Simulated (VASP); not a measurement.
**Al2RhI4: single point with PBE**

Al2RhI4:

```
CELL_PARAMETERS angstrom
4.09258 0.00000 0.00000
-2.04629 3.54428 0.00000
0.00000 0.00000 16.62691
ATOMIC_POSITIONS crystal
Al 0.33333 0.66667 0.77842
Al 0.00000 0.00000 0.24523
Rh 0.33333 0.66667 0.52969
I 0.33333 0.66667 0.36633
I 0.00000 0.00000 0.59153
I 0.00000 0.00000 0.88976
I 0.33333 0.66667 0.13304
```

The cell was built from a structure type or drawn by symmetry, and may not be a known phase.

```
Program             : VASP 6.6.1
Task                : single point
Functional          : PBE
Potentials or basis : VASP PAW PBE potentials, release 64 (Al, Rh_pv, I)
Cutoff              : 500 eV
k mesh              : 6 × 6 × 1
Occupations         : gaussian, width 0.1 eV
Spin                : collinear spin, ferromagnetic start
Starting moments    : [0.0, 0.0, 1.0, 0.0, 0.0, 0.0, 0.0] μB
```

```json
{"Pressure": "0.0 GPa", "Largest force": "0.107 eV/Å", "Net moment": "0.74 μB per cell", "Site moments": "Al +0.00, +0.05; Rh +0.37; I +0.04, +0.05, +0.00, +0.03 μB", "Valence electrons inside the program's atomic spheres": "Al 0.74, 0.71; Rh 13.79; I 4.26, 4.29, 4.28 (each value once)"}
```

Forces in eV/Å, atoms in the order of the input:
```
Al   0.000  0.000  0.059
Al   0.000  0.000  0.007
Rh   0.000  0.000 -0.107
I    0.000  0.000  0.079
I    0.000  0.000  0.029
I    0.000  0.000 -0.021
I    0.000  0.000 -0.047
```

Stress tensor (GPa, compression positive):
```
-0.06  0.00  0.00
 0.00 -0.06  0.00
 0.00  0.00  0.25
```

Levels at points of the mesh, in eV from the Fermi level:
Spin up:
| k point | band 22 | band 23 | band 24 | band 25 | band 26 | band 27 | band 28 | band 29 |
| --- | --- | --- | --- | --- | --- | --- | --- | --- |
| (0.00, 0.00, 0.00) | -1.19 | -0.70 | 0.58 | 0.98 | 0.98 | 2.08 | 2.85 | 3.36 |
| (0.50, 0.00, 0.00) | -1.46 | -1.32 | -0.83 | -0.46 | -0.14 | 1.23 | 1.74 | 2.59 |
Spin down:
| k point | band 22 | band 23 | band 24 | band 25 | band 26 | band 27 |
| --- | --- | --- | --- | --- | --- | --- |
| (0.00, 0.00, 0.00) | -1.16 | -0.58 | 0.69 | 1.21 | 1.21 | 2.11 |
| (0.50, 0.00, 0.00) | -1.38 | -1.17 | -0.69 | -0.32 | 0.12 | 1.27 |

It took 110 s on 1 thread of Intel(R) Xeon(R) 6975P-C (Granite Rapids) (shared host), peak memory 0.44 GiB.

Caveat: the k points lie up to 0.38 Å⁻¹ apart; spin-orbit coupling is left out, which moves the levels of the heavy elements; this functional lacks dispersion, which binds the layers, so the pressure and a relaxed spacing across them are unreliable.
